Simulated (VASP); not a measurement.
# Be2H3O (Amm2) in VASP: relaxation of cell and atoms with PBE

Aim: the relaxation of cell and atoms of Be2H3O with PBE.

Everything below comes from runs of VASP 6.6.1. Logs are shortened: lines on timing, memory, paths and dates and some standing lists are left out, and cuts for length are marked.

## 1. The cell of the first run

The structure is orthorhombic, space group Amm2 (No. 38). Conventional cell: a = 4.100 Å, b = 4.667 Å, c = 4.667 Å, α = 90.00°, β = 90.00°, γ = 90.00°. Be (site symmetry m) has 3 H at 1.48 Å and 1 O at 1.59 Å and 2 Be at 2.05 Å within 2.1 Å. Within 2.0 Å of H (site symmetry mm2) lie 2 Be at 1.48 Å. H (site symmetry m) has 2 Be at 1.48 Å within 2.0 Å. O (site symmetry mm2) has 2 Be at 1.59 Å within 2.1 Å.

## 2. Relaxation of cell and atoms, PBE

The input, INCAR:

```
SYSTEM = Be2H3O
ALGO = Normal
EDIFF = 1E-7
EDIFFG = -0.08
ENCUT = 600
GGA = PE
GGA_COMPAT = .FALSE.
IBRION = 2
ISIF = 3
ISMEAR = 0
LASPH = .TRUE.
LCHARG = .FALSE.
LREAL = .FALSE.
LWAVE = .FALSE.
NELM = 120
NELMIN = 4
NSW = 36
PREC = Accurate
SIGMA = 0.2
```

The input, KPOINTS:

```
k-points
0
G
  4 5 5
  0 0 0
```

The input, POSCAR:

```
Be2H3O
1.0
    4.1000000000      0.0000000000      0.0000000000
    0.0000000000      2.3334523800      2.3334523800
    0.0000000000     -2.3334523800      2.3334523800
Be H O
2 3 1
Direct
    0.2500000000      0.0000000000      0.0000000000
    0.7500000000      0.0000000000      0.0000000000
    0.0000000000      0.2300000000      0.2300000000
    0.5000000000      0.2300000000      0.7700000000
    0.5000000000      0.7700000000      0.2300000000
    0.0000000000      0.7400000000      0.7400000000
```

Potentials or basis: VASP PAW PBE potentials, release 64 (Be, H, O).

Run with:

```
cat potpaw_PBE.64/Be/POTCAR potpaw_PBE.64/H/POTCAR potpaw_PBE.64/O/POTCAR > POTCAR
mpirun -np 1 vasp_std > vasp.out
```

OUTCAR:

```text
SYSTEM = Be2H3O
   EDIFF = 1E-7
   EDIFFG = -0.08
   ENCUT = 600
   GGA = PE
   IBRION = 2
   ISIF = 3
   ISMEAR = 0
   LASPH = .TRUE.
   LREAL = .FALSE.
   NELM = 120
   NELMIN = 4
   NSW = 36
   PREC = Accurate

 ion  position               nearest neighbor table
   1  0.250  0.000  0.000-   3 1.48   4 1.48   5 1.48   6 1.59   2 2.05   2 2.05
   2  0.750  0.000  0.000-   3 1.48   4 1.48   5 1.48   6 1.59   1 2.05   1 2.05
   3  0.000  0.230  0.230-   1 1.48   2 1.48
   4  0.500  0.230  0.770-   1 1.48   2 1.48
   5  0.500  0.770  0.230-   1 1.48   2 1.48
   6  0.000  0.740  0.740-   1 1.59   2 1.59

  LATTYP: Found a simple tetragonal cell.
 ALAT       =     3.3000000029
 C/A-ratio  =     1.2424242413

  Lattice vectors:

 A1 = (   0.0000000000,   2.3334523800,   2.3334523800)
 A2 = (   0.0000000000,  -2.3334523800,   2.3334523800)
 A3 = (   4.1000000000,   0.0000000000,   0.0000000000)

Analysis of symmetry for initial positions (statically):
=====================================================================
 Subroutine PRICEL returns:
 Original cell was already a primitive cell.

 Routine SETGRP: Setting up the symmetry group for a
 simple tetragonal supercell.

 Subroutine GETGRP returns: Found  4 space group operations
 (whereof  4 operations were pure point group operations)
 out of a pool of 16 trial point group operations.

The static configuration has the point symmetry C_2v.

Analysis of symmetry for dynamics (positions and initial velocities):
=====================================================================
 Subroutine PRICEL returns:
 Original cell was already a primitive cell.

 Routine SETGRP: Setting up the symmetry group for a
 simple tetragonal supercell.

 Subroutine GETGRP returns: Found  4 space group operations
 (whereof  4 operations were pure point group operations)
 out of a pool of 16 trial point group operations.

The dynamic configuration has the point symmetry C_2v.

 Subroutine INISYM returns: Found  4 space group operations
 (whereof  4 operations are pure point group operations),
 and found     1 'primitive' translations

----------------------------------------------------------------------------------------

                                     Primitive cell

  volume of cell :      44.6490

  direct lattice vectors                    reciprocal lattice vectors
     4.100000000  0.000000000  0.000000000     0.243902439  0.000000000  0.000000000
     0.000000000  2.333452380  2.333452380     0.000000000  0.214274782  0.214274782
     0.000000000 -2.333452380  2.333452380     0.000000000 -0.214274782  0.214274782

  length of vectors
     4.100000000  3.300000003  3.300000003     0.243902439  0.303030303  0.303030303

  position of ions in fractional coordinates (direct lattice)
     0.250000000  0.000000000  0.000000000
     0.750000000  0.000000000  0.000000000
     0.000000000  0.230000000  0.230000000
     0.500000000  0.230000000  0.770000000
     0.500000000  0.770000000  0.230000000
     0.000000000  0.740000000  0.740000000

  ion indices of the primitive-cell ions
   primitive index   ion index
                 1           1
                 2           2
                 3           3
                 4           4
                 5           5
                 6           6

----------------------------------------------------------------------------------------

 KPOINTS: k-points

Automatic generation of k-mesh.
 Grid dimensions read from file:
 generate k-points for:    4    5    5

 Generating k-lattice:

  Cartesian coordinates                     Fractional coordinates (reciprocal lattice)
     0.060975610  0.000000000  0.000000000     0.250000000  0.000000000  0.000000000
     0.000000000  0.042854956  0.042854956     0.000000000  0.200000000  0.000000000
     0.000000000 -0.042854956  0.042854956     0.000000000  0.000000000  0.200000000

  Length of vectors
     0.060975610  0.060606061  0.060606061

  Shift w.r.t. Gamma in fractional coordinates (k-lattice)
     0.000000000  0.000000000  0.000000000

 Subroutine IBZKPT returns following result:
 ===========================================

 Found     27 irreducible k-points:

 Following reciprocal coordinates:
            Coordinates               Weight
  0.000000  0.000000  0.000000      1.000000
  0.250000  0.000000  0.000000      2.000000
  0.500000  0.000000  0.000000      1.000000
  0.000000  0.200000  0.000000      4.000000
  0.250000  0.200000  0.000000      8.000000
  0.500000  0.200000  0.000000      4.000000
[... 16 lines left out ...]
  0.000000 -0.400000  0.400000      2.000000
  0.250000  0.400000  0.400000      4.000000
 [... further k-points ...]
   k-points           NKPTS =     27   k-points in BZ     NKDIM =     27   number of bands    NBANDS=     10
   number of dos      NEDOS =    301   number of ions     NIONS =      6
   total plane-waves  NPLWV =  28224
   dimension x,y,z NGX =    36 NGY =   28 NGZ =   28
   dimension x,y,z NGXF=    72 NGYF=   56 NGZF=   56
   ions per type =               2   3   1
   NGX,Y,Z   is equivalent  to a cutoff of  14.60, 14.11, 14.11 a.u.
   NGXF,Y,Z  is equivalent  to a cutoff of  29.19, 28.21, 28.21 a.u.
 SYSTEM =  Be2H3O
   PREC   = accura    normal or accurate (medium, high low for compatibility)
   ISTART =      0    job   : 0-new  1-cont  2-samecut
   ICHARG =      2    charge: 1-file 2-atom 10-const
   ISPIN  =      1    spin polarized calculation?
   LNONCOLLINEAR =      F non collinear calculations
   LSORBIT =      F    spin-orbit coupling
   LASPH  =      T    aspherical Exc in radial PAW
   ENCUT  =  600.0 eV  44.10 Ry    6.64 a.u.   8.19  6.59  6.59*2*pi/ulx,y,z
   NELM   =    120;   NELMIN=  4; NELMDL= -5     # of ELM steps
   EDIFF  = 0.1E-06   stopping-criterion for ELM
   LREAL  =      F    real-space projection
   EDIFFG = -.8E-01   stopping-criterion for IOM
   NSW    =     36    number of steps for IOM
   IBRION =      2    ionic relax: 0-MD 1-quasi-New 2-CG
   NFREE  =      1    steps in history (QN), initial steepest desc. (CG)
   ISIF   =      3    stress and relaxation
   ISYM   =      2    0-nonsym 1-usesym 2-fastsym
   POTIM  = 0.5000    time-step for ionic-motion
   TEBEG  =    0.0;   TEEND  =   0.0 temperature during run
   PSTRESS=    0.0 pullay stress
   NELECT =      13.0000    total number of electrons
   NUPDOWN=      -1.0000    fix difference up-down
   EMIN   =  10.00;   EMAX   =-10.00  energy-range for DOS
   EFERMI =   0.00;   METHOD = LEGACY
   ISMEAR =     0;   SIGMA  =   0.20  broadening in eV -4-tet -1-fermi 0-gaus
   EFERMI_NEDOS =   21; number of points for ismear=-14 and -15
   IALGO  =     38    algorithm
   IMIX   =      4    mixing-type and parameters
     AMIX     =   0.40;   BMIX     =  1.00
     AMIX_MAG =   1.60;   BMIX_MAG =  1.00
  volume/ion in A,a.u.               =       7.44        50.22
  Fermi-wavevector in a.u.,A,eV,Ry     =   1.085056  2.050458 16.018763  1.177346
  Thomas-Fermi vector in A             =   2.221160
   LORBIT       =      0    0 simple, 1 ext, 2 COOP (PROOUT), +10 PAW based schemes
   GGA     = PE    functional components
   LHFCALC =     F    Hartree Fock is set to
   AEXX    =    0.0000 exact exchange contribution
   IVDW    =     0    specifies the selected vdW correction
   LEPSILON=     F    determine dielectric tensor
   LRPA    =     F    only Hartree local field effects (RPA)
 conjugate gradient relaxation of ions
 non-spin polarized calculation
 Gauss-broadening in eV      SIGMA  =   0.20
  energy-cutoff  :      600.00
  volume of cell :       44.65
 maximum number of plane-waves:      1513
 NGX is ok and might be reduce to    36

--------------------------------------- Ionic step        1  -------------------------------------------

 number of electron      12.9999996 magnetization

 Free energy of the ion-electron system (eV)
  ---------------------------------------------------
  ext. energy  EPLUGINS =         0.00000000
  ---------------------------------------------------
  free energy    TOTEN  =       -23.72204420 eV

  energy without entropy =      -23.66402690  energy(sigma->0) =      -23.69303555

------------------------ aborting loop because EDIFF is reached ----------------------------------------

  FORCE on cell =-STRESS in cart. coord.  units (eV):
  Direction    XX          YY          ZZ          XY          YZ          ZX
  --------------------------------------------------------------------------------------
  -------------------------------------------------------------------------------------
  Total        1.0970443     -0.3005968      0.4790613      0.0000000      0.0000000      0.0000000
  in kB       39.3661564    -10.7865659     17.1905547      0.0000000      0.0000000      0.0000000
  external PRESSURE =      15.2567151 kB  Pullay stress =       0.0000000 kB
[... 101 lines left out ...]
  FREE ENERGIE OF THE ION-ELECTRON SYSTEM (eV)
  ---------------------------------------------------
  free  energy   TOTEN  =       -23.8092431119 eV

  energy  without entropy=      -23.7500624199  energy(sigma->0) =      -23.77965277

 E-fermi :  -0.0497     XC(G=0):  -8.7922

 val. band max:       -0.0841546850   @ k =   0.2500   0.4000   0.2000
 cond. band min:       0.3092691633   @ k =   0.5000  -0.2000   0.2000
 fundamental gap:      0.3934238483
 Fermi energy:        -0.0497120783

 k-point     1 :       0.0000    0.0000    0.0000
  band No.  band energies     occupation
      1     -17.7894      2.00000
      2      -6.6845      2.00000
      3      -3.8839      2.00000
      4      -2.8913      2.00000
      5      -2.1097      2.00000
      6      -1.3816      2.00000
      7      -0.0893      1.22028
      8       5.5785      0.00000
      9       8.3460      0.00000
     10       9.8712      0.00000
[... 287 lines left out ...]
 k-point    24 :       0.2500    0.4000    0.4000
  band No.  band energies     occupation
      1     -17.4991      2.00000
      2      -5.1499      2.00000
      3      -4.2171      2.00000
      4      -3.5662      2.00000
      5      -3.4576      2.00000
      6      -1.0222      2.00000
      7      -0.9315      2.00000
      8       4.2450      0.00000
      9       6.3461      0.00000
     10       7.6886      0.00000

 [... further k-points ...]

[... ionic steps 4 to 17 ...]

--------------------------------------- Ionic step       18  -------------------------------------------

 number of electron      13.0000000 magnetization

------------------------ aborting loop because EDIFF is reached ----------------------------------------
[... 75 lines left out ...]
--------------------------------------- Ionic step       20  -------------------------------------------

 number of electron      13.0000001 magnetization

 Free energy of the ion-electron system (eV)
  ---------------------------------------------------
  ext. energy  EPLUGINS =         0.00000000
  ---------------------------------------------------
  free energy    TOTEN  =       -24.04239868 eV

  energy without entropy =      -24.01908359  energy(sigma->0) =      -24.03074114

 E-fermi :   0.3831     XC(G=0):  -9.0447

 val. band max:        0.2871310298   @ k =   0.0000   0.2000   0.0000
 cond. band min:       0.4354495973   @ k =   0.0000   0.0000   0.0000
 fundamental gap:      0.1483185675
 Fermi energy:         0.3831079258

 k-point     1 :       0.0000    0.0000    0.0000
  band No.  band energies     occupation
      1     -17.5848      2.00000
      2      -6.3333      2.00000
      3      -3.3380      2.00000
      4      -2.5222      2.00000
      5      -1.8854      2.00000
      6      -1.4481      2.00000
      7       0.4354      0.71130
      8       6.3177      0.00000
      9       9.0983      0.00000
     10      10.2476      0.00000
[... 332 lines left out ...]
  FREE ENERGIE OF THE ION-ELECTRON SYSTEM (eV)
  ---------------------------------------------------
  free  energy   TOTEN  =       -24.0423986829 eV

  energy  without entropy=      -24.0190835894  energy(sigma->0) =      -24.03074114

 reached required accuracy - stopping structural energy minimisation
```

It took 4.7 min on 1 thread of Intel Xeon 8481C, shared host; peak memory 0.18 GiB.

What came out:

```yaml
Free_energy: -24.0424 eV
Relaxed_volume: 7.66 Å³/atom
Relaxed_cell: a = 4.230 Å, b = 3.349 Å, c = 3.349 Å, α = 75.49°, β = 90.00°, γ = 90.00°
Space_group_after_relaxing_to_0.1_Å: Amm2 (No. 38)
Energy_gained_by_relaxing: 53.4 meV/atom
Ionic_steps: 20
Pressure_after_relaxing: -0.2 GPa
Largest_force_after_relaxing: 0.070 eV/Å
Band_gap_on_the_k_mesh: zero (an odd number of electrons rules out a gap without spin polarisation)
```

Forces in eV/Å, atoms in the order of the input:
```
Be   0.029  0.000  0.001
Be  -0.029  0.000  0.001
H    0.000  0.000 -0.046
H    0.000  0.060  0.036
H    0.000 -0.060  0.036
O    0.000  0.000 -0.028
```

Step by step:
```csv
step,energy change (eV),largest force (eV/Å),pressure (GPa),volume (Å³)
1,0.0000,1.0882,1.53,44.65
2,-0.0872,0.4619,3.82,45.11
3,-0.0872,0.4485,3.78,45.10
4,-0.1339,0.2109,0.83,46.45
5,-0.1438,0.4387,-1.38,47.61
6,-0.1607,0.2128,-0.68,47.85
7,-0.1676,0.3172,0.15,48.10
8,-0.1816,0.2890,-0.25,48.27
9,-0.1975,0.4886,-1.04,48.70
10,-0.2109,0.4770,-1.08,48.73
11,-0.2378,0.4538,-1.05,48.78
12,-0.2145,0.4859,-0.33,48.69
13,-0.2412,0.4445,-0.75,48.78
14,-0.2593,0.3088,-0.84,48.60
15,-0.2876,0.4312,-1.12,48.08
16,-0.3019,0.2000,-1.63,47.77
17,-0.3088,0.2364,-2.28,47.36
18,-0.3160,0.1538,-1.35,46.67
19,-0.3185,0.0912,-0.42,46.03
20,-0.3204,0.0697,-0.22,45.94
```

Final structure:
```
CELL_PARAMETERS angstrom
4.22953 0.00000 0.00000
0.00000 2.05039 2.64851
0.00000 -2.05039 2.64851
ATOMIC_POSITIONS crystal
Be 0.25886 0.98477 0.98477
Be 0.74114 0.98477 0.98477
H 0.00000 0.22569 0.22569
H 0.50000 0.25900 0.73798
H 0.50000 0.73798 0.25900
O 0.00000 0.77779 0.77779
```

Caveat: the k points lie up to 0.39 Å⁻¹ apart in the final cell, too coarse for converged energies and pressures of a metal; an odd number of electrons without spin polarisation forces a metal; a magnetic or distorted state may lie lower; the relaxation stopped at a loose force limit of 0.08 eV/Å, so its end isn't a converged minimum.

The gap in the log of VASP goes by the Fermi energy; the results here count the filled bands.